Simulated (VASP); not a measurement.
Set up this calculation in VASP 6.6.1, as the native input.

```yaml
Task: single point
Functional: PBE
Potentials_or_basis: VASP PAW PBE potentials, release 64 (Fe)
Cutoff: 520 eV
k_mesh: 18 × 18 × 18
Occupations: fermi-dirac, width 0.05 eV
Spin: collinear spin, ferromagnetic start
Starting_moments: "[3.0] μB"
Dipole_correction: no
Further_INCAR_settings: ALGO = Normal; EDIFF = 1e-06; NBANDS = 14
```

The structure of Fe lies in POSCAR:

```
Fe
1.0
    0.0000000000      1.7296335702      1.7296335702
    1.7296335702      0.0000000000      1.7296335702
    1.7296335702      1.7296335702      0.0000000000
Fe
1
Direct
    0.0000000000      0.0000000000      0.0000000000
```

This cell differs from its parent crystal: volume scaled by 0.98.

These files were run (other wordings do the same):

INCAR

```
SYSTEM = Fe
PREC = Accurate
ENCUT = 520
EDIFF = 1E-6
ISMEAR = -1
SIGMA = 0.05
LREAL = .False.
LASPH = .True.
NELM = 150
ALGO = Normal
ISIF = 2
LWAVE = .False.
LCHARG = .True.
ISPIN = 2
MAGMOM = 3
LORBIT = 11
LMAXMIX = 4
GGA = PE
LELF = .True.
LVHAR = .True.
NBANDS = 14
```

KPOINTS

```
regular mesh
0
Gamma
  18 18 18
  0 0 0
```

Potentials or basis: VASP PAW PBE potentials, release 64 (Fe).

Launch:

```sh
$ cat potpaw_PBE.64/Fe/POTCAR > POTCAR
$ mpirun -np 1 vasp_std > vasp.out
```

Results of the run:

```json
{
  "Pressure": "4.1 GPa",
  "Net moment": "0.96 μB per cell",
  "Site moments": "Fe +0.95 μB",
  "Valence electrons inside the program's atomic spheres": "Fe 7.47"
}
```

Wall time 42 s on 1 thread of Intel(R) Xeon(R) Platinum 8124M CPU @ 3.00GHz (Skylake/Cascade Lake), with other jobs on the host, peak memory 0.16 GiB.
